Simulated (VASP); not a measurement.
# SiSe2 (Ibam) in VASP: a series of runs

SiSe2 is run at these levels: r2SCAN+rVV10, r2SCAN+D4, BLYP; tasks: relaxation of shape and atoms at fixed volume.

Program: VASP 6.6.1. These are calculated values, not measurements. Logs are shortened: lines on timing, memory, paths and dates and some standing lists are left out, and cuts for length are marked.

## Step 1: The cell of the first run

The structure is orthorhombic, space group Ibam (No. 72). The conventional cell has a = 6.071 Å, b = 9.792 Å, c = 5.893 Å, α = 90.00°, β = 90.00°, γ = 90.00°. Within 3.0 Å of Si (site symmetry 222) lie 4 Se at 2.30 Å and 2 Si at 2.95 Å. Within 3.0 Å of Se (site symmetry m) lie 2 Si at 2.30 Å.

## Step 2: Relaxation of shape and atoms at fixed volume, r2SCAN+rVV10 (29.19 Å³/atom)

The input, POSCAR:

```
SiSe2
1.0
   -3.0353273602      4.8958615656      2.9467024751
    3.0353273602     -4.8958615656      2.9467024751
    3.0353273602      4.8958615656     -2.9467024751
Si Se
2 4
Direct
    0.2500000000      0.2500000000      0.0000000000
    0.7500000000      0.7500000000      0.0000000000
    0.1231414278      0.7877139904      0.9108554183
    0.8768585722      0.2122860096      0.0891445817
    0.6231414278      0.7122860096      0.3354274374
    0.3768585722      0.2877139904      0.6645725626
```

The input, INCAR.step1:

```
SYSTEM = SiSe2
ALGO     = Normal         ! electronic algorithm
EDIFF    = 1E-5           ! SCF threshold, eV
EDIFFG   = -0.005         ! ionic threshold
ENCUT    = 550            ! plane-wave cutoff, eV
GGA      = PE             ! functional
GGA_COMPAT= .False.      
IBRION   = 2              ! ionic algorithm
ISIF     = 3              ! what is computed and relaxed
ISMEAR   = 0              ! smearing method
LASPH    = .True.         ! aspherical terms in the spheres
LCHARG   = .False.        ! write CHGCAR
LREAL    = .False.        ! projectors in reciprocal space
LWAVE    = .True.         ! write WAVECAR
NELM     = 120            ! most SCF steps
NELMIN   = 4            
NSW      = 100            ! ionic steps
PREC     = Accurate       ! precision mode
SIGMA    = 0.05           ! smearing width, eV
```

The input, INCAR.step2:

```
SYSTEM = SiSe2
ALGO     = Normal         ! electronic algorithm
BPARAM   = 11.95        
CPARAM   = 0.0093       
EDIFF    = 1E-7           ! SCF threshold, eV
EDIFFG   = -0.01          ! ionic threshold
ENCUT    = 550            ! plane-wave cutoff, eV
GGA_COMPAT= .False.      
IBRION   = 2              ! ionic algorithm
ISIF     = 4              ! what is computed and relaxed
ISMEAR   = 0              ! smearing method
ISTART   = 1            
IVDW_NL  = 2            
LASPH    = .True.         ! aspherical terms in the spheres
LCHARG   = .False.        ! write CHGCAR
LMIXTAU  = .True.       
LREAL    = .False.        ! projectors in reciprocal space
LUSE_VDW = .True.       
LWAVE    = .False.        ! write WAVECAR
METAGGA  = R2SCAN         ! meta-GGA
NELM     = 120            ! most SCF steps
NELMIN   = 4            
NSW      = 60             ! ionic steps
PREC     = Accurate       ! precision mode
SIGMA    = 0.05           ! smearing width, eV
```

The input, KPOINTS:

```
k-points
0
Gamma
  6 6 6
  0 0 0
```

Potentials or basis: VASP PAW PBE potentials, release 64 (Si, Se).

Run with:

```console
$ cat potpaw_PBE.64/Si/POTCAR potpaw_PBE.64/Se/POTCAR > POTCAR
$ cp INCAR.step1 INCAR
$ mpirun -np 1 vasp_std > vasp.out
$ cp INCAR.step2 INCAR
$ mpirun -np 1 vasp_std > vasp.out
```

OUTCAR:

```text
SYSTEM = SiSe2
   BPARAM = 11.95
   EDIFF = 1E-7
   EDIFFG = -0.01
   ENCUT = 550
   IBRION = 2
   ISIF = 4
   ISMEAR = 0
   ISTART = 1
   IVDW_NL = 2
   LASPH = .True.
   LREAL = .False.
   METAGGA = R2SCAN
   NELM = 120
   NELMIN = 4
   NSW = 60
   PREC = Accurate

 ion  position               nearest neighbor table
   1  0.250  0.250  0.000-   4 2.30   5 2.30   6 2.30   3 2.30   2 2.95   2 2.95
   2  0.750  0.750  0.000-   3 2.30   5 2.30   6 2.30   4 2.30   1 2.95   1 2.95
   3  0.123  0.788  0.911-   2 2.30   1 2.30
   4  0.877  0.212  0.089-   1 2.30   2 2.30
   5  0.623  0.712  0.335-   1 2.30   2 2.30
   6  0.377  0.288  0.665-   1 2.30   2 2.30

  LATTYP: Found a body centered orthorhombic cell.
 ALAT       =     5.8934049502
 B/A-ratio  =     1.0300759530
 C/A-ratio  =     1.6614712910

  Lattice vectors:

 A1 = (   3.0353273602,   4.8958615656,  -2.9467024751)
 A2 = (  -3.0353273602,   4.8958615656,   2.9467024751)
 A3 = (   3.0353273602,  -4.8958615656,   2.9467024751)

Analysis of symmetry for initial positions (statically):
=====================================================================
 Subroutine PRICEL returns:
 Original cell was already a primitive cell.

 Routine SETGRP: Setting up the symmetry group for a
 body centered orthorhombic supercell.

 Subroutine GETGRP returns: Found  8 space group operations
 (whereof  4 operations were pure point group operations)
 out of a pool of  8 trial point group operations.

The static configuration has the point symmetry C_2h.
 The point group associated with its full space group is D_2h.

Analysis of symmetry for dynamics (positions and initial velocities):
=====================================================================
 Subroutine PRICEL returns:
 Original cell was already a primitive cell.

 Routine SETGRP: Setting up the symmetry group for a
 body centered orthorhombic supercell.

 Subroutine GETGRP returns: Found  8 space group operations
 (whereof  4 operations were pure point group operations)
 out of a pool of  8 trial point group operations.

The dynamic configuration has the point symmetry C_2h.
 The point group associated with its full space group is D_2h.

[... 109 lines left out ...]
   NSW    =     60    number of steps for IOM
   IBRION =      2    ionic relax: 0-MD 1-quasi-New 2-CG
   NFREE  =      1    steps in history (QN), initial steepest desc. (CG)
   ISIF   =      4    stress and relaxation
   ISYM   =      2    0-nonsym 1-usesym 2-fastsym
   POTIM  = 0.5000    time-step for ionic-motion
   TEBEG  =    0.0;   TEEND  =   0.0 temperature during run
   PSTRESS=    0.0 pullay stress
   NELECT =      32.0000    total number of electrons
   NUPDOWN=      -1.0000    fix difference up-down
   EMIN   =  10.00;   EMAX   =-10.00  energy-range for DOS
   EFERMI =   0.00;   METHOD = LEGACY
   ISMEAR =     0;   SIGMA  =   0.05  broadening in eV -4-tet -1-fermi 0-gaus
   EFERMI_NEDOS =   21; number of points for ismear=-14 and -15
   IALGO  =     38    algorithm
   IMIX   =      4    mixing-type and parameters
     AMIX     =   0.40;   BMIX     =  1.00
     AMIX_MAG =   1.60;   BMIX_MAG =  1.00
  volume/ion in A,a.u.               =      29.19       197.00
  Fermi-wavevector in a.u.,A,eV,Ry     =   0.928926  1.755416 11.740518  0.862904
  Thomas-Fermi vector in A             =   2.055155
   LORBIT       =      0    0 simple, 1 ext, 2 COOP (PROOUT), +10 PAW based schemes
   METAGGA = R2SCAN    functional components
   LHFCALC =     F    Hartree Fock is set to
   AEXX    =    0.0000 exact exchange contribution
   IVDW_NL    =     2    kernel type
   BPARAM     =11.9500
   IVDW    =     0    specifies the selected vdW correction
   LEPSILON=     F    determine dielectric tensor
   LRPA    =     F    only Hartree local field effects (RPA)
 conjugate gradient relaxation of ions
 non-spin polarized calculation
 Gauss-broadening in eV      SIGMA  =   0.05
  energy-cutoff  :      550.00
  volume of cell :      175.16
 maximum number of plane-waves:      5171
 NGX is ok and might be reduce to    50

--------------------------------------- Ionic step        1  -------------------------------------------

 number of electron      32.0000000 magnetization

 Free energy of the ion-electron system (eV)
  ---------------------------------------------------
  ext. energy  EPLUGINS =         0.00000000
  ---------------------------------------------------
  free energy    TOTEN  =       -76.94948280 eV

  energy without entropy =      -76.94948280  energy(sigma->0) =      -76.94948280

------------------------ aborting loop because EDIFF is reached ----------------------------------------

  FORCE on cell =-STRESS in cart. coord.  units (eV):
  Direction    XX          YY          ZZ          XY          YZ          ZX
  --------------------------------------------------------------------------------------
  -------------------------------------------------------------------------------------
  Total       -1.3156188     -1.2260955     -1.5970787      0.0000000      0.0000000      0.0000000
  in kB      -12.0339918    -11.2151204    -14.6085107      0.0000000      0.0000000      0.0000000
  external PRESSURE =     -12.6192076 kB  Pullay stress =       0.0000000 kB
[... 147 lines left out ...]
--------------------------------------- Ionic step        5  -------------------------------------------

 number of electron      32.0000000 magnetization

 Free energy of the ion-electron system (eV)
  ---------------------------------------------------
  ext. energy  EPLUGINS =         0.00000000
  ---------------------------------------------------
  free energy    TOTEN  =       -76.95806097 eV

  energy without entropy =      -76.95806097  energy(sigma->0) =      -76.95806097

 E-fermi :   1.4924     XC(G=0):  -8.5238

 val. band max:        1.2690662953   @ k =  -0.3333   0.3333   0.3333
 cond. band min:       3.4099420745   @ k =   0.5000   0.5000   0.5000
 fundamental gap:      2.1408757792
 Fermi energy:         1.4924187618

 k-point     1 :       0.0000    0.0000    0.0000
  band No.  band energies     occupation
      1     -13.7008      2.00000
      2     -11.8391      2.00000
      3     -11.4671      2.00000
      4     -11.2604      2.00000
      5      -6.5281      2.00000
      6      -5.2444      2.00000
[... 541 lines left out ...]
     19       5.4590      0.00000
     20       5.4590      0.00000

 [... further k-points ...]

------------------------ aborting loop because EDIFF is reached ----------------------------------------

  FORCE on cell =-STRESS in cart. coord.  units (eV):
  Direction    XX          YY          ZZ          XY          YZ          ZX
  --------------------------------------------------------------------------------------
  -------------------------------------------------------------------------------------
  Total       -0.4062352     -0.4211992     -0.4776579     -0.0000000      0.0000000      0.0000000
  in kB       -3.7158414     -3.8527174     -4.3691461     -0.0000000      0.0000000      0.0000000
  external PRESSURE =      -3.9792350 kB  Pullay stress =       0.0000000 kB
[... 21 lines left out ...]
  FREE ENERGIE OF THE ION-ELECTRON SYSTEM (eV)
  ---------------------------------------------------
  free  energy   TOTEN  =       -76.9580609685 eV

  energy  without entropy=      -76.9580609685  energy(sigma->0) =      -76.95806097

 reached required accuracy - stopping structural energy minimisation
```

OUTCAR.step1:

```text
SYSTEM = SiSe2
   EDIFF = 1E-5
   EDIFFG = -0.005
   ENCUT = 550
   GGA = PE
   IBRION = 2
   ISIF = 3
   ISMEAR = 0
   LASPH = .True.
[... 989 lines left out ...]
  -------------------------------------------------------------------------------------
  Total        0.0132396      0.0201795      0.0076711      0.0000000      0.0000000      0.0000000
  in kB        0.0973075      0.1483139      0.0563803      0.0000000      0.0000000      0.0000000
  external PRESSURE =       0.1006672 kB  Pullay stress =       0.0000000 kB
[... 21 lines left out ...]
  FREE ENERGIE OF THE ION-ELECTRON SYSTEM (eV)
  ---------------------------------------------------
  free  energy   TOTEN  =       -27.5960800189 eV

  energy  without entropy=      -27.5960800189  energy(sigma->0) =      -27.59608002

 reached required accuracy - stopping structural energy minimisation
```

It took 1.8 h on 1 thread of Oxide Virtual Turin-like, shared host; peak memory 0.89 GiB.

What came out:

* Free energy: -76.9581 eV
* Energy gained by relaxing: 1.4 meV/atom
* Ionic steps: 5
* Pressure after relaxing: -0.4 GPa
* Largest force after relaxing: 0.009 eV/Å
* Band gap on the k mesh: 2.14 eV (least direct gap 2.31 eV)

Forces in eV/Å, atoms in the order of the input:
```
Si   0.000  0.000  0.000
Si   0.000  0.000  0.000
Se   0.000  0.009  0.000
Se   0.000 -0.009  0.000
Se   0.000  0.009  0.000
Se   0.000 -0.009  0.000
```

The path:
```
step  energy change (eV)  largest force (eV/Å)  pressure (GPa)  volume (Å³)
   1              0.0000                0.2517           -1.26       175.16
   2             -0.0080                0.0521           -0.62       175.16
   3             -0.0084                0.0080           -0.43       175.16
   4             -0.0084                0.0122           -0.42       175.16
   5             -0.0086                0.0087           -0.40       175.16
```

Final structure:
```
Si Se
1.0
    -3.03961    4.90627    2.93631
     3.03961   -4.90627    2.93631
     3.03961    4.90627   -2.93631
Si Se
2 4
Direct
  0.25000 0.25000 0.00000
  0.75000 0.75000 0.00000
  0.12209 0.78967 0.91176
  0.87791 0.21033 0.08824
  0.62209 0.71033 0.33242
  0.37791 0.28967 0.66758
```

Levels at points of the mesh, in eV from the valence-band top:
| k point | band 14 | band 15 | band 16 | band 17 | band 18 | band 19 |
| --- | --- | --- | --- | --- | --- | --- |
| (0.00, 0.00, 0.00) | -0.68 | -0.60 | -0.51 | 3.27 | 3.41 | 3.46 |
| (0.50, 0.00, 0.00) | -1.24 | -0.62 | -0.62 | 2.96 | 2.96 | 4.67 |
| (0.00, 0.50, 0.00) | -0.90 | -0.62 | -0.62 | 2.81 | 2.81 | 4.33 |
| (0.50, 0.50, 0.00) | -1.30 | -0.92 | -0.05 | 3.35 | 4.46 | 4.55 |
| (0.50, 0.50, 0.50) | -1.93 | -1.37 | -0.17 | 2.14 | 3.71 | 4.11 |

Caveat: the PAW data sets were made with another functional, which shifts forces and pressure a little. A k mesh can miss the band edges.

(Part 1 of 2 ends here.)
